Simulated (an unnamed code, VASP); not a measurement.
**One calculation of In3GaP4, two programs**

The input POSCAR:

```
In3GaP4
1.0
    4.0893212642      0.0000000000      0.0000000000
    0.0000000000      4.0893212642      0.0000000000
    0.0000000000      0.0000000000     11.6325111174
Ga P In
1 4 3
Direct
    0.0000000000      0.0000000000      0.0000000000
    0.0000000000      0.5000000000      0.1100860121
    0.5000000000      0.0000000000      0.3702926724
    0.0000000000      0.5000000000      0.6297073276
    0.5000000000      0.0000000000      0.8899139879
    0.5000000000      0.5000000000      0.2406627390
    0.0000000000      0.0000000000      0.5000000000
    0.5000000000      0.5000000000      0.7593372610
```

INCAR.step1

```
  PREC = Accurate
  ENCUT = 520
  EDIFF = 1E-5
  ISMEAR = 0
  SIGMA = 0.01
  LREAL = False
  LASPH = True
  NELM = 100
  ALGO = Normal
  ISIF = 2
  LWAVE = True
  GGA = PE
  NBANDS = 46
  KPAR = 4
```

The input INCAR.step2:

```
  PREC = Accurate
  ENCUT = 520
  EDIFF = 1E-6
  ISMEAR = 0
  SIGMA = 0.01
  LREAL = False
  LASPH = True
  NELM = 100
  ALGO = Normal
  ISIF = 2
  LWAVE = False
  LCHARG = True
  GGA = PE
  LHFCALC = True
  HFSCREEN = 0.2079
  PRECFOCK = Fast
  LVHAR = True
  ISTART = 1
  NBANDS = 46
  KPAR = 4
```

The input KPOINTS:

```
Automatic mesh
0
Gamma
  4 4 2
```

Input for the unnamed code:

```yaml
crystal:
  lattice:
    - [4.0893212642, 0.0, 0.0]
    - [0.0, 4.0893212642, 0.0]
    - [0.0, 0.0, 11.6325111174]
  atoms:
    - { symbol: Ga, position: [0.0, 0.0, 0.0] }
    - { symbol: P, position: [0.0, 0.5, 0.1100860121] }
    - { symbol: In, position: [0.5, 0.5, 0.240662739] }
    - { symbol: P, position: [0.5, 0.0, 0.3702926724] }
    - { symbol: In, position: [0.0, 0.0, 0.5] }
    - { symbol: P, position: [0.0, 0.5, 0.6297073276] }
    - { symbol: In, position: [0.5, 0.5, 0.759337261] }
    - { symbol: P, position: [0.5, 0.0, 0.8899139879] }
kpoints:
  mp_grid: { grid: [4, 4, 2] }
  band_path:
    path:
      - [0.0, 0.0, 0.0]
      - [0.0, 0.5, 0.0]
      - [0.5, 0.5, 0.0]
      - [0.0, 0.0, 0.5]
      - [0.0, 0.5, 0.5]
      - [0.5, 0.5, 0.5]
    npoints: 1
hamiltonian:
  xc: hse06
scf:
  occupations: { method: fixed }
  n_extra_bands: 6
output:
  forces: true
  stress: true
  eigenvalues: true
  write_density: true
  write_potential: true
  elf: true
  volumetric_format: npy
```

Alike in both runs: task single point; functional HSE06; k mesh 4 × 4 × 2; no spin polarisation.

|  | VASP | unnamed code |
| --- | --- | --- |
| version | VASP 6.6.1 | unnamed code |
| potentials or method | VASP PAW PBE potentials, release 64 (Ga_d, P, In_d) | plane waves, PAW |
| plane-wave cutoff (eV) | 520 | 420 |
| occupations | gaussian, width 0.01 eV | fixed |
| valence electrons in the cell | 72 | 72 |

VASP gave:

- gap on the k mesh at the Fermi level (eV): 1.53
- pressure (GPa): -0.1
- rms of the force components (eV/Å): 0.014

Q: What did the unnamed code give for the same quantities?

A: gap on the k mesh at the Fermi level (eV): 1.54; pressure (GPa): 0.0; rms of the force components (eV/Å): 0.015.

The unnamed code's warnings: stress exchange threshold loose, stress scf threshold loose.

Time and hardware:

- unnamed code: 113 s of wall time on 4 threads of an Arm Neoverse V1, started by `dft run input.yaml --threads 4 --pin off --max-ram 6451MiB --backend cpu --events-out ev --progress --plain --runs-dir out`.

Each time is that of a single run on a shared host, so it is rough. A time includes anything else that the run computed. The unnamed code was a development build.
